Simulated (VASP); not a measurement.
# GdN (I4mm) in VASP: a series of runs

Runs on GdN. Level: PBE. Tasks: single point.

Program: VASP 6.6.1. These are calculated values, not measurements. Logs are shortened: lines on timing, memory, paths and dates and some standing lists are left out, and cuts for length are marked.

## Step 1: The cell of the first run

Symmetry: I4mm, No. 107, tetragonal system. Conventional cell: a = 3.465 Å, b = 3.465 Å, c = 4.900 Å, α = 90.00°, β = 90.00°, γ = 90.00°. Within 2.7 Å of Gd (site symmetry 4mm) lie 5 N at 2.05 to 2.48 Å. Within 2.7 Å of N (site symmetry 4mm) lie 5 Gd at 2.05 to 2.48 Å.

## Step 2: Single point, PBE, collinear spin, ferromagnetic start

INCAR reads:

```
SYSTEM = GdN
PREC = Accurate
ENCUT = 600
EDIFF = 1E-6
ISMEAR = -1
SIGMA = 0.15
LREAL = .FALSE.
LASPH = .TRUE.
NELM = 200
ALGO = Normal
ISIF = 2
LWAVE = .FALSE.
LCHARG = .FALSE.
ISPIN = 2
MAGMOM = 7 0
LORBIT = 11
LMAXMIX = 6
GGA = PE
NBANDS = 22
GGA_COMPAT = .FALSE.
```

KPOINTS reads:

```
Automatic mesh
0
G
  3 3 3
  0 0 0
```

POSCAR reads:

```
GdN
1.0
    0.0000000000      2.4500000000      2.4500000000
    2.4500000000      0.0000000000      2.4500000000
    2.4500000000      2.4500000000      0.0000000000
Gd N
1 1
Direct
    0.0000000000      0.0000000000      0.0000000000
    0.4183673469      0.4183673469     -0.4183673469
```

Potentials or basis: VASP PAW PBE potentials, release 64 (Gd, N).

The run is started by

```bash
$ cat potpaw_PBE.64/Gd/POTCAR potpaw_PBE.64/N/POTCAR > POTCAR
$ mpirun -np 1 vasp_std > vasp.out
```

OUTCAR:

```text
SYSTEM = GdN
   PREC = Accurate
   ENCUT = 600
   EDIFF = 1E-6
   ISMEAR = -1
   LREAL = .FALSE.
   LASPH = .TRUE.
   NELM = 200
   ISIF = 2
   ISPIN = 2
   LORBIT = 11
   GGA = PE

 ion  position               nearest neighbor table
   1  0.000  0.000  0.000-   2 2.05   2 2.48   2 2.48   2 2.48   2 2.48
   2  0.418  0.418  0.582-   1 2.05   1 2.48   1 2.48   1 2.48   1 2.48

  LATTYP: Found a face centered cubic cell.
 ALAT       =     4.9000000000

  Lattice vectors:

 A1 = (   0.0000000000,   2.4500000000,   2.4500000000)
 A2 = (   2.4500000000,   0.0000000000,   2.4500000000)
 A3 = (   2.4500000000,   2.4500000000,   0.0000000000)

Analysis of symmetry for initial positions (statically):
=====================================================================
 Subroutine PRICEL returns:
 Original cell was already a primitive cell.

 Routine SETGRP: Setting up the symmetry group for a
 face centered cubic supercell.

 Subroutine GETGRP returns: Found  8 space group operations
 (whereof  8 operations were pure point group operations)
 out of a pool of 48 trial point group operations.

The static configuration has the point symmetry C_4v.

Analysis of symmetry for dynamics (positions and initial velocities):
=====================================================================
 Subroutine PRICEL returns:
 Original cell was already a primitive cell.

 Routine SETGRP: Setting up the symmetry group for a
 face centered cubic supercell.

 Subroutine GETGRP returns: Found  8 space group operations
 (whereof  8 operations were pure point group operations)
 out of a pool of 48 trial point group operations.

The dynamic configuration has the point symmetry C_4v.

Analysis of structural, dynamic, and magnetic symmetry:
=====================================================================
 Subroutine PRICEL returns:
 Original cell was already a primitive cell.

 Routine SETGRP: Setting up the symmetry group for a
 face centered cubic supercell.

 Subroutine GETGRP returns: Found  8 space group operations
 (whereof  8 operations were pure point group operations)
 out of a pool of 48 trial point group operations.

The overall configuration has the point symmetry C_4v.

 Subroutine INISYM returns: Found  8 space group operations
 (whereof  8 operations are pure point group operations),
 and found     1 'primitive' translations

----------------------------------------------------------------------------------------

                                     Primitive cell

  volume of cell :      29.4123

  direct lattice vectors                    reciprocal lattice vectors
     0.000000000  2.450000000  2.450000000    -0.204081633  0.204081633  0.204081633
     2.450000000  0.000000000  2.450000000     0.204081633 -0.204081633  0.204081633
     2.450000000  2.450000000  0.000000000     0.204081633  0.204081633 -0.204081633

  length of vectors
     3.464823228  3.464823228  3.464823228     0.353479757  0.353479757  0.353479757

  position of ions in fractional coordinates (direct lattice)
     0.000000000  0.000000000  0.000000000
     0.418367347  0.418367347  0.581632653

  ion indices of the primitive-cell ions
   primitive index   ion index
                 1           1
                 2           2

----------------------------------------------------------------------------------------

 KPOINTS: Automatic mesh

Automatic generation of k-mesh.
 Grid dimensions read from file:
 generate k-points for:    3    3    3

 Generating k-lattice:

  Cartesian coordinates                     Fractional coordinates (reciprocal lattice)
    -0.068027211  0.068027211  0.068027211     0.333333333  0.000000000  0.000000000
     0.068027211 -0.068027211  0.068027211     0.000000000  0.333333333  0.000000000
     0.068027211  0.068027211 -0.068027211     0.000000000  0.000000000  0.333333333

  Length of vectors
     0.117826586  0.117826586  0.117826586

  Shift w.r.t. Gamma in fractional coordinates (k-lattice)
     0.000000000  0.000000000  0.000000000

 Subroutine IBZKPT returns following result:
 ===========================================

 Found      6 irreducible k-points:

 Following reciprocal coordinates:
            Coordinates               Weight
  0.000000  0.000000  0.000000      1.000000
  0.333333  0.000000  0.000000      8.000000
  0.333333  0.333333  0.000000      2.000000
  0.000000  0.333333  0.333333      4.000000
 -0.333333  0.333333  0.000000      4.000000
  0.000000 -0.333333  0.333333      8.000000
   k-points           NKPTS =      6   k-points in BZ     NKDIM =      6   number of bands    NBANDS=     22
   number of dos      NEDOS =    301   number of ions     NIONS =      2
   total plane-waves  NPLWV =  21952
   dimension x,y,z NGX =    28 NGY =   28 NGZ =   28
   dimension x,y,z NGXF=    56 NGYF=   56 NGZF=   56
   ions per type =               1   1
   NGX,Y,Z   is equivalent  to a cutoff of  13.43, 13.43, 13.43 a.u.
   NGXF,Y,Z  is equivalent  to a cutoff of  26.87, 26.87, 26.87 a.u.
 SYSTEM =  GdN
   PREC   = accura    normal or accurate (medium, high low for compatibility)
   ISTART =      0    job   : 0-new  1-cont  2-samecut
   ICHARG =      2    charge: 1-file 2-atom 10-const
   ISPIN  =      2    spin polarized calculation?
   LNONCOLLINEAR =      F non collinear calculations
   LSORBIT =      F    spin-orbit coupling
   LASPH  =      T    aspherical Exc in radial PAW
   ENCUT  =  600.0 eV  44.10 Ry    6.64 a.u.   6.92  6.92  6.92*2*pi/ulx,y,z
   NELM   =    200;   NELMIN=  2; NELMDL= -5     # of ELM steps
   EDIFF  = 0.1E-05   stopping-criterion for ELM
   LREAL  =      F    real-space projection
   EDIFFG = 0.1E-04   stopping-criterion for IOM
   NSW    =      0    number of steps for IOM
   IBRION =     -1    ionic relax: 0-MD 1-quasi-New 2-CG
   NFREE  =      0    steps in history (QN), initial steepest desc. (CG)
   ISIF   =      2    stress and relaxation
   ISYM   =      2    0-nonsym 1-usesym 2-fastsym
   POTIM  = 0.5000    time-step for ionic-motion
   TEBEG  =    0.0;   TEEND  =   0.0 temperature during run
   PSTRESS=    0.0 pullay stress
   NELECT =      23.0000    total number of electrons
   NUPDOWN=      -1.0000    fix difference up-down
   EMIN   =  10.00;   EMAX   =-10.00  energy-range for DOS
   EFERMI =   0.00;   METHOD = LEGACY
   ISMEAR =    -1;   SIGMA  =   0.15  broadening in eV -4-tet -1-fermi 0-gaus
   EFERMI_NEDOS =   21; number of points for ismear=-14 and -15
   IALGO  =     38    algorithm
   IMIX   =      4    mixing-type and parameters
     AMIX     =   0.40;   BMIX     =  1.00
     AMIX_MAG =   1.60;   BMIX_MAG =  1.00
  volume/ion in A,a.u.               =      14.71        99.24
  Fermi-wavevector in a.u.,A,eV,Ry     =   1.508255  2.850188 30.950972  2.274832
  Thomas-Fermi vector in A             =   2.618733
   LORBIT       =     11    0 simple, 1 ext, 2 COOP (PROOUT), +10 PAW based schemes
   GGA     = PE    functional components
   LHFCALC =     F    Hartree Fock is set to
   AEXX    =    0.0000 exact exchange contribution
   IVDW    =     0    specifies the selected vdW correction
   LEPSILON=     F    determine dielectric tensor
   LRPA    =     F    only Hartree local field effects (RPA)
 spin polarized calculation
  energy-cutoff  :      600.00
  volume of cell :       29.41
 maximum number of plane-waves:      1002
   NGX = 13   NGY = 13   NGZ = 13

 number of electron      22.9999998 magnetization       7.0005173

 Free energy of the ion-electron system (eV)
  ---------------------------------------------------
  ext. energy  EPLUGINS =         0.00000000
  ---------------------------------------------------
  free energy    TOTEN  =       -22.75806175 eV

  energy without entropy =      -22.73339384  energy(sigma->0) =      -22.74572779

 E-fermi :   4.1972     XC(G=0): -11.7943

 val. band max:        3.9274694743   @ k =   0.0000   0.3333   0.3333
 cond. band min:       4.2502424331   @ k =   0.3333   0.3333   0.0000
 fundamental gap:      0.3227729587
 Fermi energy:         4.1971837954

 spin component 1

 k-point     1 :       0.0000    0.0000    0.0000
  band No.  band energies     occupation
      1     -39.2651      1.00000
      2     -16.4795      1.00000
      3     -16.2100      1.00000
      4     -16.2100      1.00000
      5      -8.8751      1.00000
      6       0.7564      1.00000
[... 14 lines left out ...]
     21      11.0281      0.00000
     22      14.9348      0.00000

 k-point     2 :       0.3333    0.0000    0.0000
  band No.  band energies     occupation
      1     -39.1747      1.00000
      2     -17.4574      1.00000
      3     -16.4243      1.00000
      4     -16.3062      1.00000
      5      -7.4704      1.00000
      6       0.0837      1.00000
[... 14 lines left out ...]
     21      14.3958      0.00000
     22      18.4227      0.00000

 k-point     3 :       0.3333    0.3333    0.0000
  band No.  band energies     occupation
      1     -39.1430      1.00000
      2     -17.4645      1.00000
      3     -16.5396      1.00000
      4     -16.5396      1.00000
      5      -7.9974      1.00000
      6       0.9707      1.00000
[... 14 lines left out ...]
     21      14.4180      0.00000
     22      20.7960      0.00000

 k-point     4 :       0.0000    0.3333    0.3333
  band No.  band energies     occupation
      1     -39.1466      1.00000
      2     -17.1426      1.00000
      3     -16.8053      1.00000
      4     -16.5128      1.00000
      5      -8.1458      1.00000
      6       0.7429      1.00000
[... 14 lines left out ...]
     21      14.1067      0.00000
     22      19.1085      0.00000

 k-point     5 :      -0.3333    0.3333    0.0000
  band No.  band energies     occupation
      1     -39.1134      1.00000
      2     -17.4323      1.00000
      3     -17.0303      1.00000
      4     -16.4734      1.00000
      5      -7.6589      1.00000
      6       0.6304      1.00000
[... 14 lines left out ...]
     21      16.0631      0.00000
     22      17.6843      0.00000

 k-point     6 :       0.0000   -0.3333    0.3333
  band No.  band energies     occupation
      1     -39.1152      1.00000
      2     -17.3617      1.00000
      3     -16.9907      1.00000
      4     -16.5445      1.00000
      5      -7.6564      1.00000
      6       0.5711      1.00000
[... 14 lines left out ...]
     21      15.7064      0.00000
     22      17.6967      0.00000
 Fermi energy:         4.1971837954

 spin component 2

 k-point     1 :       0.0000    0.0000    0.0000
  band No.  band energies     occupation
      1     -36.1928      1.00000
      2     -14.3318      1.00000
      3     -13.9779      1.00000
      4     -13.9779      1.00000
      5      -8.7393      1.00000
      6       2.6182      0.99997
[... 14 lines left out ...]
     21      12.0379      0.00000
     22      15.9347      0.00000

 k-point     2 :       0.3333    0.0000    0.0000
  band No.  band energies     occupation
      1     -36.0764      1.00000
      2     -15.6255      1.00000
      3     -14.2257      1.00000
      4     -14.0896      1.00000
      5      -7.1465      1.00000
      6       0.5761      1.00000
[... 14 lines left out ...]
     21      15.4298      0.00000
     22      19.5837      0.00000

 k-point     3 :       0.3333    0.3333    0.0000
  band No.  band energies     occupation
      1     -36.0355      1.00000
      2     -15.5974      1.00000
      3     -14.3857      1.00000
      4     -14.3857      1.00000
      5      -7.7914      1.00000
      6       1.9826      1.00000
[... 14 lines left out ...]
     21      15.2912      0.00000
     22      21.5798      0.00000

 k-point     4 :       0.0000    0.3333    0.3333
  band No.  band energies     occupation
      1     -36.0409      1.00000
      2     -15.1880      1.00000
      3     -14.7138      1.00000
      4     -14.3456      1.00000
      5      -7.9789      1.00000
      6       1.8451      1.00000
[... 14 lines left out ...]
     21      14.9311      0.00000
     22      20.3496      0.00000

 k-point     5 :      -0.3333    0.3333    0.0000
  band No.  band energies     occupation
      1     -35.9973      1.00000
      2     -15.5824      1.00000
      3     -14.9853      1.00000
      4     -14.2977      1.00000
      5      -7.4095      1.00000
      6       1.4007      1.00000
[... 14 lines left out ...]
     21      16.9619      0.00000
     22      18.8479      0.00000

 k-point     6 :       0.0000   -0.3333    0.3333
  band No.  band energies     occupation
      1     -36.0000      1.00000
      2     -15.4937      1.00000
      3     -14.9370      1.00000
      4     -14.3767      1.00000
      5      -7.4235      1.00000
      6       1.1181      1.00000
[... 14 lines left out ...]
     21      16.6833      0.00000
     22      18.8746      0.00000

------------------------ aborting loop because EDIFF is reached ----------------------------------------

  FORCE on cell =-STRESS in cart. coord.  units (eV):
  Direction    XX          YY          ZZ          XY          YZ          ZX
  --------------------------------------------------------------------------------------
  -------------------------------------------------------------------------------------
  Total        1.2490282      1.2490282      6.8165365      0.0000000      0.0000000     -0.0000000
  in kB       68.0384754     68.0384754    371.3180795      0.0000000      0.0000000     -0.0000000
  external PRESSURE =     169.1316768 kB  Pullay stress =       0.0000000 kB

 VOLUME and BASIS-vectors are now :
 -----------------------------------------------------------------------------
  energy-cutoff  :      600.00
  volume of cell :       29.41
      direct lattice vectors                 reciprocal lattice vectors
     0.000000000  2.450000000  2.450000000    -0.204081633  0.204081633  0.204081633
     2.450000000  0.000000000  2.450000000     0.204081633 -0.204081633  0.204081633
     2.450000000  2.450000000  0.000000000     0.204081633  0.204081633 -0.204081633

 POSITION                                       TOTAL-FORCE (eV/Angst)
 -----------------------------------------------------------------------------------
      0.00000      0.00000      0.00000         0.000000      0.000000     -2.848930
      2.45000      2.45000      2.05000         0.000000      0.000000      2.848930
 -----------------------------------------------------------------------------------
    total drift:                               -0.000000     -0.000000     -0.001230

  FREE ENERGIE OF THE ION-ELECTRON SYSTEM (eV)
  ---------------------------------------------------
  free  energy   TOTEN  =       -22.7580617519 eV

  energy  without entropy=      -22.7333938350  energy(sigma->0) =      -22.74572779

 total charge

# of ion       s       p       d       f       tot
--------------------------------------------------
    1        2.043   5.666   0.652   7.015  15.376
    2        1.259   2.437   0.000   0.000   3.696
--------------------------------------------------
tot          3.302   8.103   0.652   7.015  19.072

 magnetization (x)

# of ion       s       p       d       f       tot
--------------------------------------------------
    1       -0.004  -0.077   0.093   6.774   6.787
    2       -0.008  -0.071   0.000   0.000  -0.079
--------------------------------------------------
tot         -0.012  -0.148   0.093   6.774   6.707
```

Run time: 32 s. Hardware: 1 thread of Intel Xeon 8481C, shared host; peak memory 0.18 GiB.

Results:

```yaml
Free_energy: -22.7581 eV
Pressure: 16.9 GPa
Largest_force: 2.849 eV/Å
Band_gap_on_the_k_mesh: 0.32 eV (least direct gap 0.51 eV)
Net_moment: 7.00 μB per cell
Site_moments: Gd +6.79; N -0.08 μB
Valence_electrons_inside_the_program's_atomic_spheres: Gd 15.38; N 3.70
```

Forces on the atoms (eV/Å):
```
Gd   0.000  0.000 -2.849
N    0.000  0.000  2.849
```

Caveat: the k points lie up to 0.74 Å⁻¹ apart; spin-orbit coupling is left out, which moves the levels of the heavy elements; a cell with one magnetic atom can't hold antiferromagnetic order, which such compounds often take; semilocal functionals describe open f shells poorly, which spoils levels, moments and volumes; forces of over 1 eV/Å act on the atoms, so gaps and moduli don't describe the material at rest. The state reached can hang on the start; a lower one may exist.

## Step 3: Single point, PBE, collinear spin, ferromagnetic start

INCAR reads:

```
PREC = Accurate
ENCUT = 600
EDIFF = 1E-6
ISMEAR = -1
SIGMA = 0.15
LREAL = False
LASPH = True
NELM = 200
ALGO = Normal
ISIF = 2
LWAVE = False
LCHARG = True
ISPIN = 2
MAGMOM = 7 0
LORBIT = 11
LMAXMIX = 6
GGA = PE
LELF = True
LVHAR = True
NBANDS = 22
GGA_COMPAT = False
```

KPOINTS reads:

```
Automatic mesh
0
Gamma
  3 3 3
```

POSCAR is that of step 2.

Potentials or basis: VASP PAW PBE potentials, release 64 (Gd, N).

The run is started by

```bash
$ cat potpaw_PBE.64/Gd/POTCAR potpaw_PBE.64/N/POTCAR > POTCAR
$ mpirun -np 1 vasp_std > vasp.out
```

OUTCAR:

```text
PREC = Accurate
   ENCUT = 600
   EDIFF = 1E-6
   ISMEAR = -1
   LREAL = False
   LASPH = True
   NELM = 200
   ISIF = 2
   ISPIN = 2
   LORBIT = 11
   GGA = PE

 ion  position               nearest neighbor table
   1  0.000  0.000  0.000-   2 2.05   2 2.48   2 2.48   2 2.48   2 2.48
   2  0.418  0.418  0.582-   1 2.05   1 2.48   1 2.48   1 2.48   1 2.48

  LATTYP: Found a face centered cubic cell.
 ALAT       =     4.9000000000

  Lattice vectors:

 A1 = (   0.0000000000,   2.4500000000,   2.4500000000)
 A2 = (   2.4500000000,   0.0000000000,   2.4500000000)
[... 492 lines left out ...]
 VOLUME and BASIS-vectors are now :
 -----------------------------------------------------------------------------
  energy-cutoff  :      600.00
  volume of cell :       29.41
      direct lattice vectors                 reciprocal lattice vectors
     0.000000000  2.450000000  2.450000000    -0.204081633  0.204081633  0.204081633
     2.450000000  0.000000000  2.450000000     0.204081633 -0.204081633  0.204081633
     2.450000000  2.450000000  0.000000000     0.204081633  0.204081633 -0.204081633

 POSITION                                       TOTAL-FORCE (eV/Angst)
 -----------------------------------------------------------------------------------
      0.00000      0.00000      0.00000         0.000000      0.000000     -2.848930
      2.45000      2.45000      2.05000         0.000000      0.000000      2.848930
 -----------------------------------------------------------------------------------
    total drift:                               -0.000000     -0.000000     -0.001230

  FREE ENERGIE OF THE ION-ELECTRON SYSTEM (eV)
  ---------------------------------------------------
  free  energy   TOTEN  =       -22.7580617519 eV

  energy  without entropy=      -22.7333938350  energy(sigma->0) =      -22.74572779

 total charge

# of ion       s       p       d       f       tot
--------------------------------------------------
    1        2.043   5.666   0.652   7.015  15.376
    2        1.259   2.437   0.000   0.000   3.696
--------------------------------------------------
tot          3.302   8.103   0.652   7.015  19.072

 magnetization (x)

# of ion       s       p       d       f       tot
--------------------------------------------------
    1       -0.004  -0.077   0.093   6.774   6.787
    2       -0.008  -0.071   0.000   0.000  -0.079
--------------------------------------------------
tot         -0.012  -0.148   0.093   6.774   6.707
```

It took 32 s on 1 thread of Intel Xeon 8481C, shared host; peak memory 0.18 GiB.

Results:

* Free energy: -22.7581 eV
* Pressure: 16.9 GPa
* Largest force: 2.849 eV/Å
* Band gap on the k mesh: 0.32 eV (least direct gap 0.51 eV)
* Net moment: 7.00 μB per cell
* Site moments: Gd +6.79; N -0.08 μB
* Valence electrons inside the program's atomic spheres: Gd 15.38; N 3.70

Forces in eV/Å, atoms in the order of the input:
```
Gd   0.000  0.000 -2.849
N    0.000  0.000  2.849
```

Stress tensor (GPa, compression positive):
```
 6.80  0.00  0.00
 0.00  6.80  0.00
 0.00  0.00 37.13
```

Levels at points of the mesh, in eV from the valence-band top:
Spin up:
```
           k point  band 13  band 14  band 15  band 16  band 17  band 18
(0.00, 0.00, 0.00)    -0.50    -0.50    -0.22     2.90     3.75     4.38
```
Spin down:
```
           k point  band 6  band 7  band 8  band 9  band 10  band 11
(0.00, 0.00, 0.00)   -1.31   -1.31   -1.12    2.24     2.81     2.81
```

Caveat: the k points lie up to 0.74 Å⁻¹ apart; spin-orbit coupling is left out, which moves the levels of the heavy elements; a cell with one magnetic atom can't hold antiferromagnetic order, which such compounds often take; semilocal functionals describe open f shells poorly, which spoils levels, moments and volumes; forces of over 1 eV/Å act on the atoms, so gaps and moduli don't describe the material at rest. The state reached can hang on the start; a lower one may exist.
